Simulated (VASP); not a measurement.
# Ge (Pmma) in VASP: single point with r2SCAN

Aim: the single point of Ge with r2SCAN.

All numbers are computed with VASP 6.6.1; they aren't measurements. Logs are shortened: lines on timing, memory, paths and dates and some standing lists are left out, and cuts for length are marked.

### 1 The cell of the first run

Symmetry: Pmma, No. 51, orthorhombic system. The conventional cell has a = 5.101 Å, b = 2.646 Å, c = 2.774 Å, α = 90.00°, β = 90.00°, γ = 90.00°. Within 3.5 Å of Ge (site symmetry mm2) lie 8 Ge at 2.65 to 3.06 Å.

### 2 Single point, r2SCAN (atoms displaced along a vibrational mode)

POSCAR

```
Ge
1.0
    0.0000000000      0.0000000000     -2.6462165267
    2.7735418769      0.0000000000      0.0000000000
    0.0000000000     -5.1009774123      0.0000000000
Ge
2
Direct
    0.0000000000      0.4459175283      0.0000000000
    0.0000000000      0.0540824717      0.5000000000
```

INCAR.step1

```
SYSTEM = Ge
  PREC = Accurate
  ENCUT = 520
  ISMEAR = 0
  SIGMA = 0.15
  LREAL = .False.
  LASPH = .True.
  NELM = 60
  NBANDS = 21
  GGA = PE
  ALGO = Normal
  EDIFF = 1E-4
  LWAVE = .True.
  LCHARG = .False.
```

INCAR.step2

```
SYSTEM = Ge
  PREC = Accurate
  ENCUT = 520
  EDIFF = 1E-7
  ISMEAR = 0
  SIGMA = 0.15
  LREAL = .False.
  LASPH = .True.
  NELM = 60
  ALGO = Normal
  ISIF = 2
  LWAVE = .False.
  LCHARG = .True.
  METAGGA = R2SCAN
  LMIXTAU = .True.
  LELF = .True.
  LVHAR = .True.
  NBANDS = 21
  ISTART = 1
```

KPOINTS

```
Automatic mesh
0
Gamma
  22 22 12
  0 0 0
```

Potentials or basis: VASP PAW PBE potentials, release 64 (Ge_d).

Command:

```
cat potpaw_PBE.64/Ge_d/POTCAR > POTCAR
cp INCAR.step1 INCAR
mpirun -np 1 vasp_std > vasp.out
cp INCAR.step2 INCAR
mpirun -np 1 vasp_std > vasp.out
```

OUTCAR:

```text
SYSTEM = Ge
   PREC = Accurate
   ENCUT = 520
   EDIFF = 1E-7
   ISMEAR = 0
   LREAL = .False.
   LASPH = .True.
   NELM = 60
   ISIF = 2
   METAGGA = R2SCAN
   ISTART = 1

 ion  position               nearest neighbor table
   1  0.000  0.446  0.000-   2 2.77   2 2.77
   2  0.000  0.054  0.500-   1 2.77   1 2.77

  LATTYP: Found a simple orthorhombic cell.
 ALAT       =     2.6462165267
 B/A-ratio  =     1.0481159984
 C/A-ratio  =     1.9276492913

  Lattice vectors:

 A1 = (   0.0000000000,   0.0000000000,  -2.6462165267)
 A2 = (   2.7735418769,   0.0000000000,   0.0000000000)
 A3 = (   0.0000000000,  -5.1009774123,   0.0000000000)

Analysis of symmetry for initial positions (statically):
=====================================================================
 Subroutine PRICEL returns:
 Original cell was already a primitive cell.

 Routine SETGRP: Setting up the symmetry group for a
 simple orthorhombic supercell.

 Subroutine GETGRP returns: Found  8 space group operations
 (whereof  4 operations were pure point group operations)
 out of a pool of  8 trial point group operations.

The static configuration has the point symmetry C_2v.
 The point group associated with its full space group is D_2h.

Analysis of symmetry for dynamics (positions and initial velocities):
=====================================================================
 Subroutine PRICEL returns:
 Original cell was already a primitive cell.

 Routine SETGRP: Setting up the symmetry group for a
 simple orthorhombic supercell.

 Subroutine GETGRP returns: Found  8 space group operations
 (whereof  4 operations were pure point group operations)
 out of a pool of  8 trial point group operations.

The dynamic configuration has the point symmetry C_2v.
 The point group associated with its full space group is D_2h.

 Subroutine INISYM returns: Found  8 space group operations
 (whereof  4 operations are pure point group operations),
 and found     1 'primitive' translations

----------------------------------------------------------------------------------------

                                     Primitive cell

  volume of cell :      37.4381

  direct lattice vectors                    reciprocal lattice vectors
     0.000000000  0.000000000 -2.646216527     0.000000000  0.000000000 -0.377898025
     2.773541877  0.000000000  0.000000000     0.360549811  0.000000000  0.000000000
     0.000000000 -5.100977412  0.000000000     0.000000000 -0.196040860  0.000000000

  length of vectors
     2.646216527  2.773541877  5.100977412     0.377898025  0.360549811  0.196040860

  position of ions in fractional coordinates (direct lattice)
     0.000000000  0.445917528  0.000000000
     0.000000000  0.054082472  0.500000000

  ion indices of the primitive-cell ions
   primitive index   ion index
                 1           1
                 2           2

----------------------------------------------------------------------------------------

 KPOINTS: Automatic mesh

Automatic generation of k-mesh.
 Grid dimensions read from file:
 generate k-points for:   22   22   12

 Generating k-lattice:

  Cartesian coordinates                     Fractional coordinates (reciprocal lattice)
     0.000000000  0.000000000 -0.017177183     0.045454545  0.000000000  0.000000000
     0.016388628  0.000000000  0.000000000     0.000000000  0.045454545  0.000000000
     0.000000000 -0.016336738  0.000000000     0.000000000  0.000000000  0.083333333

  Length of vectors
     0.017177183  0.016388628  0.016336738

  Shift w.r.t. Gamma in fractional coordinates (k-lattice)
     0.000000000  0.000000000  0.000000000

 Subroutine IBZKPT returns following result:
 ===========================================

 Found   1008 irreducible k-points:

 Following reciprocal coordinates:
            Coordinates               Weight
  0.000000  0.000000  0.000000      1.000000
  0.045455  0.000000  0.000000      2.000000
  0.090909  0.000000  0.000000      2.000000
  0.136364  0.000000  0.000000      2.000000
  0.181818  0.000000  0.000000      2.000000
  0.227273  0.000000  0.000000      2.000000
[... 16 lines left out ...]
  0.454545  0.045455  0.000000      4.000000
  0.500000  0.045455  0.000000      2.000000
 [... further k-points ...]
   k-points           NKPTS =   1008   k-points in BZ     NKDIM =   1008   number of bands    NBANDS=     21
   number of dos      NEDOS =    301   number of ions     NIONS =      2
   total plane-waves  NPLWV =  19200
   dimension x,y,z NGX =    20 NGY =   24 NGZ =   40
   dimension x,y,z NGXF=    40 NGYF=   48 NGZF=   80
   ions per type =               2
   NGX,Y,Z   is equivalent  to a cutoff of  12.56, 14.39, 13.04 a.u.
   NGXF,Y,Z  is equivalent  to a cutoff of  25.13, 28.77, 26.07 a.u.
 SYSTEM =  Ge
   PREC   = accura    normal or accurate (medium, high low for compatibility)
   ISTART =      1    job   : 0-new  1-cont  2-samecut
   ICHARG =      0    charge: 1-file 2-atom 10-const
   ISPIN  =      1    spin polarized calculation?
   LNONCOLLINEAR =      F non collinear calculations
   LSORBIT =      F    spin-orbit coupling
   LASPH  =      T    aspherical Exc in radial PAW
   ENCUT  =  520.0 eV  38.22 Ry    6.18 a.u.   4.92  5.16  9.48*2*pi/ulx,y,z
   NELM   =     60;   NELMIN=  2; NELMDL=  0     # of ELM steps
   EDIFF  = 0.1E-06   stopping-criterion for ELM
   LREAL  =      F    real-space projection
   EDIFFG = 0.1E-05   stopping-criterion for IOM
   NSW    =      0    number of steps for IOM
   IBRION =     -1    ionic relax: 0-MD 1-quasi-New 2-CG
   NFREE  =      0    steps in history (QN), initial steepest desc. (CG)
   ISIF   =      2    stress and relaxation
   ISYM   =      2    0-nonsym 1-usesym 2-fastsym
   POTIM  = 0.5000    time-step for ionic-motion
   TEBEG  =    0.0;   TEEND  =   0.0 temperature during run
   PSTRESS=    0.0 pullay stress
   NELECT =      28.0000    total number of electrons
   NUPDOWN=      -1.0000    fix difference up-down
   EMIN   =  10.00;   EMAX   =-10.00  energy-range for DOS
   EFERMI =   0.00;   METHOD = LEGACY
   ISMEAR =     0;   SIGMA  =   0.15  broadening in eV -4-tet -1-fermi 0-gaus
   EFERMI_NEDOS =   21; number of points for ismear=-14 and -15
   IALGO  =     38    algorithm
   IMIX   =      4    mixing-type and parameters
     AMIX     =   0.40;   BMIX     =  1.00
     AMIX_MAG =   1.60;   BMIX_MAG =  1.00
  volume/ion in A,a.u.               =      18.72       126.32
  Fermi-wavevector in a.u.,A,eV,Ry     =   1.486014  2.808160 30.044911  2.208239
  Thomas-Fermi vector in A             =   2.599354
   LORBIT       =      0    0 simple, 1 ext, 2 COOP (PROOUT), +10 PAW based schemes
   METAGGA = R2SCAN    functional components
   LHFCALC =     F    Hartree Fock is set to
   AEXX    =    0.0000 exact exchange contribution
   IVDW    =     0    specifies the selected vdW correction
   LEPSILON=     F    determine dielectric tensor
   LRPA    =     F    only Hartree local field effects (RPA)
 non-spin polarized calculation
 Gauss-broadening in eV      SIGMA  =   0.15
  energy-cutoff  :      520.00
  volume of cell :       37.44
 maximum number of plane-waves:      1032
 NGX is ok and might be reduce to    20

 number of electron      27.9999988 magnetization

 Free energy of the ion-electron system (eV)
  ---------------------------------------------------
  ext. energy  EPLUGINS =         0.00000000
  ---------------------------------------------------
  free energy    TOTEN  =       -26.99215982 eV

  energy without entropy =      -26.98416099  energy(sigma->0) =      -26.98816040

 E-fermi :   6.6137     XC(G=0): -12.3293

 val. band max:        6.6100142758   @ k =   0.0000   0.2727   0.3333
 cond. band min:       6.6169282834   @ k =   0.4545   0.5000   0.0833
 fundamental gap:      0.0069140076
 Fermi energy:         6.6137072162

 k-point     1 :       0.0000    0.0000    0.0000
  band No.  band energies     occupation
      1     -18.9416      2.00000
      2     -18.9253      2.00000
      3     -18.8616      2.00000
      4     -18.8050      2.00000
      5     -18.7864      2.00000
      6     -18.7198      2.00000
[... 13 lines left out ...]
     20      17.7176      0.00000
     21      20.2427      0.00000

 k-point     2 :       0.0455    0.0000    0.0000
  band No.  band energies     occupation
      1     -18.9367      2.00000
      2     -18.9223      2.00000
      3     -18.8613      2.00000
      4     -18.8021      2.00000
      5     -18.7862      2.00000
      6     -18.7222      2.00000
[... 13 lines left out ...]
     20      18.2146      0.00000
     21      20.3116      0.00000

 k-point     3 :       0.0909    0.0000    0.0000
  band No.  band energies     occupation
      1     -18.9222      2.00000
      2     -18.9143      2.00000
      3     -18.8605      2.00000
      4     -18.7931      2.00000
      5     -18.7855      2.00000
      6     -18.7294      2.00000
[... 13 lines left out ...]
     20      19.4542      0.00000
     21      20.6171      0.00000

 k-point     4 :       0.1364    0.0000    0.0000
  band No.  band energies     occupation
      1     -18.9035      2.00000
      2     -18.8996      2.00000
      3     -18.8591      2.00000
      4     -18.7845      2.00000
      5     -18.7772      2.00000
      6     -18.7406      2.00000
[... 13 lines left out ...]
     20      18.9180      0.00000
     21      20.1971      0.00000

 k-point     5 :       0.1818    0.0000    0.0000
  band No.  band energies     occupation
      1     -18.8925      2.00000
      2     -18.8710      2.00000
      3     -18.8568      2.00000
      4     -18.7832      2.00000
      5     -18.7549      2.00000
      6     -18.7538      2.00000
[... 13 lines left out ...]
     20      18.5980      0.00000
     21      20.5984      0.00000
[... 382 lines left out ...]
     20      20.5833      0.00000
     21      22.4517      0.00000

 k-point    22 :       0.4091    0.0455    0.0000
  band No.  band energies     occupation
      1     -18.8587      2.00000
      2     -18.8458      2.00000
      3     -18.8288      2.00000
      4     -18.7770      2.00000
      5     -18.7449      2.00000
      6     -18.7424      2.00000
[... 13 lines left out ...]
     20      20.9756      0.00000
     21      22.0445      0.00000

 k-point    23 :       0.4545    0.0455    0.0000
  band No.  band energies     occupation
      1     -18.8569      2.00000
      2     -18.8450      2.00000
      3     -18.8356      2.00000
      4     -18.7764      2.00000
      5     -18.7501      2.00000
      6     -18.7474      2.00000
[... 13 lines left out ...]
     20      20.8459      0.00000
     21      22.1617      0.00000

 k-point    24 :       0.5000    0.0455    0.0000
  band No.  band energies     occupation
      1     -18.8563      2.00000
      2     -18.8447      2.00000
      3     -18.8380      2.00000
      4     -18.7762      2.00000
      5     -18.7519      2.00000
      6     -18.7491      2.00000
[... 13 lines left out ...]
     20      20.6924      0.00000
     21      22.3834      0.00000

 [... further k-points ...]

------------------------ aborting loop because EDIFF is reached ----------------------------------------

  FORCE on cell =-STRESS in cart. coord.  units (eV):
  Direction    XX          YY          ZZ          XY          YZ          ZX
  --------------------------------------------------------------------------------------
  -------------------------------------------------------------------------------------
  Total        0.1599351     -0.0710654      0.0240950      0.0000000      0.0000000      0.0000000
  in kB        6.8444861     -3.0412711      1.0311542      0.0000000      0.0000000      0.0000000
  external PRESSURE =       1.6114564 kB  Pullay stress =       0.0000000 kB

 VOLUME and BASIS-vectors are now :
 -----------------------------------------------------------------------------
  energy-cutoff  :      520.00
  volume of cell :       37.44
      direct lattice vectors                 reciprocal lattice vectors
     0.000000000  0.000000000 -2.646216527     0.000000000  0.000000000 -0.377898025
     2.773541877  0.000000000  0.000000000     0.360549811  0.000000000  0.000000000
     0.000000000 -5.100977412  0.000000000     0.000000000 -0.196040860  0.000000000

 POSITION                                       TOTAL-FORCE (eV/Angst)
 -----------------------------------------------------------------------------------
      1.23677      0.00000      0.00000        -0.062015      0.000000      0.000000
      0.15000     -2.55049      0.00000         0.062015      0.000000      0.000000
 -----------------------------------------------------------------------------------
    total drift:                                0.000000      0.000000      0.000000

  FREE ENERGIE OF THE ION-ELECTRON SYSTEM (eV)
  ---------------------------------------------------
  free  energy   TOTEN  =       -26.9921598151 eV

  energy  without entropy=      -26.9841609908  energy(sigma->0) =      -26.98816040
```

It took 38 min on 1 thread of Oxide Virtual Turin-like, shared host; peak memory 0.63 GiB.

What came out:

* Free energy: -26.9922 eV
* Pressure: 0.2 GPa
* Largest force: 0.062 eV/Å
* Band gap on the k mesh: zero (bands 14 and 15 overlap by 8.22 eV)

Forces on the atoms (eV/Å):
```
Ge  -0.062  0.000  0.000
Ge   0.062  0.000  0.000
```

Caveat: the cell differs from its parent crystal (atoms displaced along a vibrational mode); the PAW data sets were made with another functional, which shifts forces and pressure a little.
